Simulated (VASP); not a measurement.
Crystal: SnP4.

```
Sn P
1.0
     4.79948    0.00000    0.00000
     0.00000    4.79948    0.00000
     0.00000    0.00000    4.79948
Sn P
1 4
Direct
  0.00000 0.00000 0.00000
  0.50000 0.50000 0.50000
  0.50000 0.00000 0.00000
  0.00000 0.50000 0.00000
  0.00000 0.00000 0.50000
```

The cell was generated, and may not be a known phase.

- Program: VASP 6.6.1
- Task: relaxation of cell and atoms
- Functional: PBE
- Potentials or basis: VASP PAW PBE potentials, release 64 (Sn_d, P)
- Cutoff: 500 eV
- k mesh: 4 × 4 × 4
- Occupations: gaussian, width 0.1 eV
- Spin: no spin polarisation

At the start: pressure 6.8 GPa; volume 22.11 Å³/atom.

**Question.** How do energy, volume and symmetry change on relaxing?

**Answer.** Over 3 steps the energy falls by 45.1 meV/atom and the volume is 24.45 Å³/atom (+10.6 %); space group Pm-3m (No. 221, to 0.1 Å) before and after.

The path:
| step | energy change (eV) | largest force (eV/Å) | pressure (GPa) | volume (Å³) |
| --- | --- | --- | --- | --- |
| 1 | 0.0000 | 0.0000 | 6.79 | 110.56 |
| 2 | -0.2066 | 0.0000 | -1.50 | 126.23 |
| 3 | -0.2253 | 0.0000 | 0.04 | 122.27 |

Final structure:
```cif
data_structure
_symmetry_space_group_name_H-M 'P 1'
_symmetry_Int_Tables_number 1
_cell_length_a 4.9633
_cell_length_b 4.9633
_cell_length_c 4.9633
_cell_angle_alpha 90.000
_cell_angle_beta 90.000
_cell_angle_gamma 90.000
_cell_volume 122.27
loop_
_atom_site_label
_atom_site_type_symbol
_atom_site_fract_x
_atom_site_fract_y
_atom_site_fract_z
_atom_site_occupancy
Sn1 Sn 0.00000 0.00000 0.00000 1
P1 P 0.50000 0.50000 0.50000 1
P2 P 0.50000 0.00000 0.00000 1
P3 P 0.00000 0.50000 0.00000 1
P4 P 0.00000 0.00000 0.50000 1
```

The PBE cell relaxation behind this (5 atoms in its input) took 51 s (wall time) on one MPI rank of Intel Xeon (Emerald Rapids). Command: `mpirun -np 1 vasp_std > vasp.out`. The host was shared, so the time is rough.
